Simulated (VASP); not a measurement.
# H14SO6 in VASP: a series of runs

The runs below take H14SO6 through single point, with r2SCAN+D3(BJ).

Program: VASP 6.6.1. These are calculated values, not measurements. Logs are shortened: lines on timing, memory, paths and dates and some standing lists are left out, and cuts for length are marked.

**1. The cell of the first run**

The cell holds an amorphous packing of atoms, 21 atoms: a = 6.214 Å, b = 6.214 Å, c = 6.214 Å, α = 90.00°, β = 90.00°, γ = 90.00°.

**2. Single point, r2SCAN+D3(BJ)**

POSCAR reads:

```
H14SO6
1.0
    6.2144650000      0.0000000000      0.0000000000
    0.0000000000      6.2144650000      0.0000000000
    0.0000000000      0.0000000000      6.2144650000
O H S
6 14 1
Direct
    0.5949989259      0.1595953956      0.1622987659
    0.0613246675      0.4508352690      0.9636388651
    0.2971454502      0.8537178985      0.0839171192
    0.8539431793      0.2456848659      0.6437722314
    0.0222545304      0.1394649419      0.2774655582
    0.8418262875      0.8287599978      0.8353575087
    0.5279135050      0.2057618797      0.2934444075
    0.7416567637      0.1065417538      0.1865647324
    0.0040711469      0.5969459962      0.9640250609
   -0.0361414860      0.4005010890      0.8469916558
    0.4235762853      0.9405797603      0.1260285479
    0.2746495475      0.8572097518     -0.0760161977
    0.7420429595      0.3559276623      0.6222579096
    0.9291387111      0.2013689030      0.4911766339
    0.0441711394      0.2890514308      0.2040079074
    0.0814712127      0.0038458661      0.2138237161
    0.8373850364      0.9812107720      0.8030136142
    0.7163448503      0.7774120540      0.7536771066
    0.2846584541      0.5110174408      0.7667112133
    0.2441239914      0.6536524061      0.4897605828
    0.4152087106      0.5686732486      0.5907346811
```

INCAR.step1 reads:

```
SYSTEM = H14SO6
PREC     = Accurate       ! precision mode
ENCUT    = 520            ! plane-wave cutoff, eV
ISMEAR   = -1             ! smearing method
SIGMA    = 0.02           ! smearing width, eV
LREAL    = Auto         
LASPH    = .True.         ! aspherical terms in the spheres
NELM     = 80             ! most SCF steps
NBANDS   = 44             ! bands
GGA      = PE             ! functional
ALGO     = Normal         ! electronic algorithm
EDIFF    = 1E-4           ! SCF threshold, eV
LWAVE    = .True.         ! write WAVECAR
LCHARG   = .False.        ! write CHGCAR
```

INCAR.step2 reads:

```
SYSTEM = H14SO6
PREC     = Accurate       ! precision mode
ENCUT    = 520            ! plane-wave cutoff, eV
EDIFF    = 1E-6           ! SCF threshold, eV
ISMEAR   = -1             ! smearing method
SIGMA    = 0.02           ! smearing width, eV
LREAL    = Auto         
LASPH    = .True.         ! aspherical terms in the spheres
NELM     = 80             ! most SCF steps
ALGO     = Normal         ! electronic algorithm
ISIF     = 2              ! what is computed and relaxed
LWAVE    = .False.        ! write WAVECAR
LCHARG   = .True.         ! write CHGCAR
METAGGA  = R2SCAN         ! meta-GGA
LMIXTAU  = .True.       
IVDW     = 12             ! dispersion correction
VDW_S6   = 1.0          
VDW_S8   = 0.78981345   
VDW_A1   = 0.49484001   
VDW_A2   = 5.73083694   
LELF     = .True.         ! ELF
LVHAR    = .True.       
NBANDS   = 44             ! bands
ISTART   = 1
```

KPOINTS reads:

```
regular mesh
0
Gamma
  1 1 1
  0 0 0
```

Potentials or basis: VASP PAW PBE potentials, release 64 (O, H, S).

The run is started by

```console
$ cat potpaw_PBE.64/O/POTCAR potpaw_PBE.64/H/POTCAR potpaw_PBE.64/S/POTCAR > POTCAR
$ cp INCAR.step1 INCAR
$ mpirun -np 1 vasp_gam > vasp.out
$ cp INCAR.step2 INCAR
$ mpirun -np 1 vasp_gam > vasp.out
```

OUTCAR:

```text
SYSTEM = H14SO6
   PREC = Accurate
   ENCUT = 520
   EDIFF = 1E-6
   ISMEAR = -1
   LREAL = Auto
   LASPH = .True.
   NELM = 80
   ISIF = 2
   METAGGA = R2SCAN
   IVDW = 12
   ISTART = 1
 IVDW          = 12

 ion  position               nearest neighbor table
   1  0.595  0.160  0.162-   7 0.96   8 0.98
   2  0.061  0.451  0.964-   9 0.98  10 1.00
   3  0.297  0.854  0.084-  11 0.99  12 1.00
   4  0.854  0.246  0.644-  13 0.99  14 1.09
   5  0.022  0.139  0.277-  16 1.00  15 1.04
   6  0.842  0.829  0.835-  17 0.97  18 0.98
   7  0.528  0.206  0.293-   1 0.96
   8  0.742  0.107  0.187-   1 0.98
   9  0.004  0.597  0.964-   2 0.98
  10  0.964  0.401  0.847-   2 1.00
  11  0.424  0.941  0.126-   3 0.99
  12  0.275  0.857  0.924-   3 1.00
  13  0.742  0.356  0.622-   4 0.99
  14  0.929  0.201  0.491-   4 1.09
  15  0.044  0.289  0.204-   5 1.04
  16  0.081  0.004  0.214-   5 1.00
  17  0.837  0.981  0.803-   6 0.97
  18  0.716  0.777  0.754-   6 0.98
  19  0.285  0.511  0.767-  21 1.41
  20  0.244  0.654  0.490-  21 1.34
  21  0.415  0.569  0.591-  20 1.34  19 1.41

  LATTYP: Found a simple cubic cell.
 ALAT       =     6.2144650000

  Lattice vectors:

 A1 = (   6.2144650000,   0.0000000000,   0.0000000000)
 A2 = (   0.0000000000,   6.2144650000,   0.0000000000)
 A3 = (   0.0000000000,   0.0000000000,   6.2144650000)

Analysis of symmetry for initial positions (statically):
=====================================================================
 Subroutine PRICEL returns:
 Original cell was already a primitive cell.

 Routine SETGRP: Setting up the symmetry group for a
 simple cubic supercell.

 Subroutine GETGRP returns: Found  1 space group operations
 (whereof  1 operations were pure point group operations)
 out of a pool of 48 trial point group operations.

The static configuration has the point symmetry C_1 .

Analysis of symmetry for dynamics (positions and initial velocities):
=====================================================================
 Subroutine PRICEL returns:
 Original cell was already a primitive cell.

 Routine SETGRP: Setting up the symmetry group for a
 simple cubic supercell.

 Subroutine GETGRP returns: Found  1 space group operations
 (whereof  1 operations were pure point group operations)
 out of a pool of 48 trial point group operations.

The dynamic configuration has the point symmetry C_1 .

 Subroutine INISYM returns: Found  1 space group operations
 (whereof  1 operations are pure point group operations),
 and found     1 'primitive' translations

----------------------------------------------------------------------------------------

                                     Primitive cell

  volume of cell :     240.0000

  direct lattice vectors                    reciprocal lattice vectors
     6.214465000  0.000000000  0.000000000     0.160914898  0.000000000  0.000000000
     0.000000000  6.214465000  0.000000000     0.000000000  0.160914898  0.000000000
     0.000000000  0.000000000  6.214465000     0.000000000  0.000000000  0.160914898

  length of vectors
     6.214465000  6.214465000  6.214465000     0.160914898  0.160914898  0.160914898

  position of ions in fractional coordinates (direct lattice)
     0.594998926  0.159595396  0.162298766
     0.061324668  0.450835269  0.963638865
     0.297145450  0.853717899  0.083917119
     0.853943179  0.245684866  0.643772231
     0.022254530  0.139464942  0.277465558
     0.841826287  0.828759998  0.835357509
[... 13 lines left out ...]
     0.244123991  0.653652406  0.489760583
     0.415208711  0.568673249  0.590734681

  ion indices of the primitive-cell ions
   primitive index   ion index
                 1           1
                 2           2
                 3           3
                 4           4
                 5           5
                 6           6
[... 13 lines left out ...]
                20          20
                21          21

----------------------------------------------------------------------------------------

 KPOINTS: regular mesh

[... 46 lines left out ...]
   TEBEG  =    0.0;   TEEND  =   0.0 temperature during run
   PSTRESS=    0.0 pullay stress
   NELECT =      56.0000    total number of electrons
   NUPDOWN=      -1.0000    fix difference up-down
   EMIN   =  10.00;   EMAX   =-10.00  energy-range for DOS
   EFERMI =   0.00;   METHOD = LEGACY
   ISMEAR =    -1;   SIGMA  =   0.02  broadening in eV -4-tet -1-fermi 0-gaus
   EFERMI_NEDOS =   21; number of points for ismear=-14 and -15
   IALGO  =     38    algorithm
   IMIX   =      4    mixing-type and parameters
     AMIX     =   0.40;   BMIX     =  1.00
     AMIX_MAG =   1.60;   BMIX_MAG =  1.00
  volume/ion in A,a.u.               =      11.43        77.12
  Fermi-wavevector in a.u.,A,eV,Ry     =   1.007861  1.904580 13.820564  1.015783
  Thomas-Fermi vector in A             =   2.140692
   LORBIT       =      0    0 simple, 1 ext, 2 COOP (PROOUT), +10 PAW based schemes
   METAGGA = R2SCAN    functional components
   LHFCALC =     F    Hartree Fock is set to
   AEXX    =    0.0000 exact exchange contribution
   IVDW    =    12    specifies the selected vdW correction
   LEPSILON=     F    determine dielectric tensor
   LRPA    =     F    only Hartree local field effects (RPA)
 non-spin polarized calculation
  energy-cutoff  :      520.00
  volume of cell :      240.00
 maximum number of plane-waves:      3226
 NGX is ok and might be reduce to    48
   NGX = 23   NGY = 23   NGZ = 23

 number of electron      56.0000004 magnetization

 Free energy of the ion-electron system (eV)
  ---------------------------------------------------
  ext. energy  EPLUGINS =         0.00000000
  ---------------------------------------------------
  free energy    TOTEN  =      -109.24271316 eV

  energy without entropy =     -109.24271316  energy(sigma->0) =     -109.24271316

 E-fermi :  -3.0415     XC(G=0):  -6.8717

 val. band max:       -3.5938125984   @ k =   0.0000   0.0000   0.0000
 cond. band min:       1.2992489838   @ k =   0.0000   0.0000   0.0000
 fundamental gap:      4.8930615821
 Fermi energy:        -3.0414624200

 k-point     1 :       0.0000    0.0000    0.0000
  band No.  band energies     occupation
      1     -23.7621      2.00000
      2     -23.4371      2.00000
      3     -23.2542      2.00000
      4     -23.0314      2.00000
      5     -22.7808      2.00000
      6     -22.5525      2.00000
[... 32 lines left out ...]
     39       7.2817      0.00000
     40       7.9232      0.00000
 [bands above 40 left out]

------------------------ aborting loop because EDIFF is reached ----------------------------------------

 Edisp (eV)   -0.38373

 E8    (eV) :    -0.0614

  FORCE on cell =-STRESS in cart. coord.  units (eV):
  Direction    XX          YY          ZZ          XY          YZ          ZX
  --------------------------------------------------------------------------------------
  -------------------------------------------------------------------------------------
  Total      -2.79280    -3.94920    -5.55015     1.73846     0.77549     0.96214
  in kB     -18.64403   -26.36386   -37.05138    11.60549     5.17700     6.42297
  external pressure =      -27.35 kB  Pullay stress =        0.00 kB

 VOLUME and BASIS-vectors are now :
 -----------------------------------------------------------------------------
  energy-cutoff  :      520.00
  volume of cell :      240.00
      direct lattice vectors                 reciprocal lattice vectors
     6.214465000  0.000000000  0.000000000     0.160914898  0.000000000  0.000000000
     0.000000000  6.214465000  0.000000000     0.000000000  0.160914898  0.000000000
     0.000000000  0.000000000  6.214465000     0.000000000  0.000000000  0.160914898

 POSITION                                       TOTAL-FORCE (eV/Angst)
 -----------------------------------------------------------------------------------
      3.69760      0.99180      1.00860        -0.113696     -0.561833     -0.771973
      0.38110      2.80170      5.98850        -0.796599      0.576025     -0.398145
      1.84660      5.30540      0.52150        -0.809221     -0.304040     -0.956389
      5.30680      1.52680      4.00070         0.204800      0.171933     -1.464052
      0.13830      0.86670      1.72430        -0.428537      1.369181      0.228483
      5.23150      5.15030      5.19130        -0.590781     -0.334950     -0.350380
[... 13 lines left out ...]
      1.51710      4.06210      3.04360         0.232185      0.008859     -0.190515
      2.58030      3.53400      3.67110        -0.811921     -0.137960      0.728956
 -----------------------------------------------------------------------------------
    total drift:                                0.002899      0.006139     -0.002134

  FREE ENERGIE OF THE ION-ELECTRON SYSTEM (eV)
  ---------------------------------------------------
  free  energy   TOTEN  =      -109.6264400287 eV

  energy  without entropy=     -109.6264400287  energy(sigma->0) =     -109.62644003
```

Run time: 1.9 min. Hardware: 1 thread of Intel Xeon Platinum 8375C at 2.90GHz (Ice Lake), shared host; peak memory 0.32 GiB.

Results:

```
Free energy                : -109.6264 eV
Pressure                   : -2.7 GPa
Largest force              : 2.641 eV/Å
Band gap on the k mesh     : 4.89 eV
Dispersion energy per atom : -0.018 eV
```

Forces in eV/Å, atoms in the order of the input:
```
O   -0.114 -0.562 -0.772
O   -0.797  0.576 -0.398
O   -0.809 -0.304 -0.956
O    0.205  0.172 -1.464
O   -0.429  1.369  0.228
O   -0.591 -0.335 -0.350
H    0.329  0.208  0.419
H   -0.373  0.509  0.470
H    0.375  0.451  0.565
H    0.687 -1.123  0.195
H   -0.119  0.228 -0.805
H    0.640  0.171  1.761
H    0.520 -0.910 -0.355
H   -0.942  0.481  1.669
H    0.200 -2.621 -0.255
H    0.604  1.321 -0.323
H    0.221  0.440 -0.108
H    0.377 -0.011  0.445
H    0.594  0.069 -0.504
H    0.232  0.009 -0.191
S   -0.812 -0.138  0.729
```

Caveat: the k points lie up to 1.01 Å⁻¹ apart; the PAW data sets were made with another functional, which shifts forces and pressure a little.

**3. Single point, r2SCAN+D3(BJ)**

POSCAR reads:

```
H14SO6
1.0
    6.2144650000      0.0000000000      0.0000000000
    0.0000000000      6.2144650000      0.0000000000
    0.0000000000      0.0000000000      6.2144650000
O H S
6 14 1
Direct
    0.5955460365      0.1592896573      0.1715513725
    0.0587017547      0.4574488713      0.9547885458
    0.2926398330      0.8569361964      0.0830159957
    0.8681519648      0.2397631976      0.6415516058
    0.0084802151      0.1483796272      0.2808286795
    0.8380286960      0.8250589552      0.8460744408
    0.5321616583      0.2068400096      0.3060762270
    0.7350109784      0.0889698470      0.1919231985
    0.0343875136      0.6143891711      0.9648296354
   -0.0214982303      0.3934530165      0.8390585513
    0.4175097937      0.9399843752      0.1268974884
    0.2883434053      0.8747333841     -0.0689520337
    0.7592930365      0.3468037876      0.6384137653
    0.9134012341      0.2118766459      0.5002522341
    0.0453458182      0.2768379901      0.2030102350
    0.0563845802      0.0189557750      0.2101226735
    0.8616670944      0.9771074421      0.8126363251
    0.7339650316      0.7817084817      0.7455187212
    0.3077175590      0.5175988601      0.7584240960
    0.2397792891      0.6494847103      0.4836458167
    0.4162546575      0.5721972849      0.5770408233
```

INCAR.step1 reads:

```
SYSTEM = H14SO6
ALGO = Normal
EDIFF = 1E-4
ENCUT = 520
GGA = PE
ISMEAR = -1
LASPH = .TRUE.
LCHARG = .FALSE.
LREAL = Auto
LWAVE = .TRUE.
NBANDS = 44
NELM = 60
PREC = Accurate
SIGMA = 0.02
```

INCAR.step2 reads:

```
SYSTEM = H14SO6
ALGO = Normal
EDIFF = 1E-6
ENCUT = 520
ISIF = 2
ISMEAR = -1
ISTART = 1
IVDW = 12
LASPH = .TRUE.
LCHARG = .FALSE.
LMIXTAU = .TRUE.
LREAL = Auto
LWAVE = .FALSE.
METAGGA = R2SCAN
NBANDS = 44
NELM = 60
PREC = Accurate
SIGMA = 0.02
VDW_A1 = 0.49484001
VDW_A2 = 5.73083694
VDW_S6 = 1.0
VDW_S8 = 0.78981345
```

KPOINTS reads:

```
k-points
0
G
  1 1 1
  0 0 0
```

Potentials or basis: VASP PAW PBE potentials, release 64 (O, H, S).

The run is started by

```console
$ cat potpaw_PBE.64/O/POTCAR potpaw_PBE.64/H/POTCAR potpaw_PBE.64/S/POTCAR > POTCAR
$ cp INCAR.step1 INCAR
$ mpirun -np 1 vasp_gam > vasp.out
$ cp INCAR.step2 INCAR
$ mpirun -np 1 vasp_gam > vasp.out
```

Wall time 1.8 min (1 thread of Intel Xeon Platinum 8375C at 2.90GHz (Ice Lake), shared host); peak memory 0.32 GiB.

It converged, with:

```yaml
Free_energy: -109.6908 eV
Pressure: 1.8 GPa
Largest_force: 3.067 eV/Å
Band_gap_on_the_k_mesh: 4.96 eV
Dispersion_energy_per_atom: -0.018 eV
```

Forces on the atoms (eV/Å):
```
O   -0.629 -0.489 -0.490
O    0.995  0.951  1.393
O   -0.687 -0.478  0.667
O   -0.670  0.165  2.988
O   -0.318 -0.530  0.720
O    1.327  1.085  1.038
H    0.561 -0.058 -0.069
H   -0.433  0.772  0.526
H   -0.346 -1.094 -0.370
H   -0.219 -0.092 -0.507
H    0.412  0.569  0.051
H    0.016  0.016 -0.810
H   -0.858  0.356 -0.216
H    0.938 -0.605 -2.277
H    0.291  0.296 -1.130
H    0.963 -0.043 -0.435
H   -0.143 -0.222 -0.127
H   -1.259 -0.514 -0.955
H   -0.038 -0.107  0.099
H   -0.077  0.076 -0.236
S    0.174 -0.054  0.140
```

Stress tensor (GPa, compression positive):
```
 2.37  0.23  0.57
 0.23 -0.30  0.70
 0.57  0.70  3.45
```

Levels at points of the mesh, in eV from the valence-band top:
```
           k point  band 26  band 27  band 28  band 29  band 30  band 31
(0.00, 0.00, 0.00)    -0.56    -0.40     0.00     4.96     6.50     7.54
```

Caveat: the k points lie up to 1.01 Å⁻¹ apart; the PAW data sets were made with another functional, which shifts forces and pressure a little.

**4. Single point, r2SCAN+D3(BJ)**

POSCAR reads:

```
H14SO6
1.0
    6.2144650000      0.0000000000      0.0000000000
    0.0000000000      6.2144650000      0.0000000000
    0.0000000000      0.0000000000      6.2144650000
O H S
6 14 1
Direct
    0.5950954748      0.1607057084      0.1756225194
    0.0606810079      0.4645452183      0.9484002243
    0.2913203309      0.8605567816      0.0877790767
    0.8805906864      0.2354184954      0.6427101931
   -0.0008045745      0.1562805487      0.2851090158
    0.8314150937      0.8266841957      0.8549247602
    0.5424441203      0.2135662523      0.3126898293
    0.7282203697      0.0862664767      0.2135823438
    0.0461664842      0.6167385286      0.9531311223
   -0.0026390043      0.3928093569      0.8228866041
    0.4157880043      0.9537586904      0.1253205224
    0.2931386692      0.8830205014     -0.0734093764
    0.7638308366      0.3440521429      0.6310760460
    0.9178907597      0.2259084249      0.4771770378
    0.0395206989      0.2760655986      0.1788890918
    0.0506077353      0.0445895182      0.1808522536
    0.8795447396      0.9648779098      0.7998596822
    0.7181310056      0.7783775434      0.7509093703
    0.3281698425      0.5315823647      0.7654078026
    0.2315082634      0.6518501593      0.4715450163
    0.4193924980      0.5757695956      0.5675951188
```

INCAR.step1 reads:

```
SYSTEM = H14SO6
PREC = Accurate
ENCUT = 520
ISMEAR = -1
SIGMA = 0.02
LREAL = Auto
LASPH = .TRUE.
NELM = 100
NBANDS = 44
GGA = PE
ALGO = Normal
EDIFF = 1E-4
LWAVE = .TRUE.
LCHARG = .FALSE.
```

INCAR.step2 reads:

```
SYSTEM = H14SO6
PREC = Accurate
ENCUT = 520
EDIFF = 1E-6
ISMEAR = -1
SIGMA = 0.02
LREAL = Auto
LASPH = .TRUE.
NELM = 100
ALGO = Normal
ISIF = 2
LWAVE = .FALSE.
LCHARG = .FALSE.
METAGGA = R2SCAN
LMIXTAU = .TRUE.
IVDW = 12
VDW_S6 = 1.0
VDW_S8 = 0.78981345
VDW_A1 = 0.49484001
VDW_A2 = 5.73083694
NBANDS = 44
ISTART = 1
```

KPOINTS reads:

```
regular mesh
0
G
  1 1 1
  0 0 0
```

The run is started by

```console
$ cat potpaw_PBE.64/O/POTCAR potpaw_PBE.64/H/POTCAR potpaw_PBE.64/S/POTCAR > POTCAR
$ cp INCAR.step1 INCAR
$ mpirun -np 1 vasp_gam > vasp.out
$ cp INCAR.step2 INCAR
$ mpirun -np 1 vasp_gam > vasp.out
```

It took 90 s on 1 thread of Intel Xeon Platinum 8375C at 2.90GHz (Ice Lake), shared host; peak memory 0.32 GiB.

The run converged. Its results:

* Free energy: -109.2059 eV
* Pressure: -1.6 GPa
* Largest force: 4.320 eV/Å
* Band gap on the k mesh: 4.78 eV
* Dispersion energy per atom: -0.018 eV

Forces in eV/Å, atoms in the order of the input:
```
O   -0.497 -0.537  0.206
O    1.087 -1.585  1.033
O   -0.006  0.679 -2.086
O   -1.299  1.550 -1.467
O    1.920  0.383 -3.851
O   -0.670 -0.285 -0.798
H   -0.088  0.190 -0.151
H   -0.188  0.485 -0.244
H   -0.750  0.645 -0.303
H   -0.078  0.349 -0.115
H   -0.125  0.096  0.237
H   -0.124 -0.496  1.695
H    0.462 -0.940  0.602
H    0.314 -0.671  2.033
H   -0.744  0.034  1.085
H    0.141 -0.508  1.410
H   -0.393  0.168 -0.257
H    0.928  0.540  0.960
H    0.005  0.015 -0.588
H    1.066 -0.453  0.586
S   -0.962  0.343  0.012
```

Stress tensor (GPa, compression positive):
```
-0.55  0.01 -0.48
 0.01 -0.63  1.47
-0.48  1.47 -3.58
```

Levels at points of the mesh, in eV from the valence-band top:
```tsv
k point	band 24	band 25	band 26	band 27	band 28	band 29	band 30	band 31	band 32	band 33
(0.00, 0.00, 0.00)	-0.79	-0.62	-0.56	-0.40	0.00	4.78	6.31	7.41	8.41	8.75
```

Caveat: the k points lie up to 1.01 Å⁻¹ apart; the PAW data sets were made with another functional, which shifts forces and pressure a little.
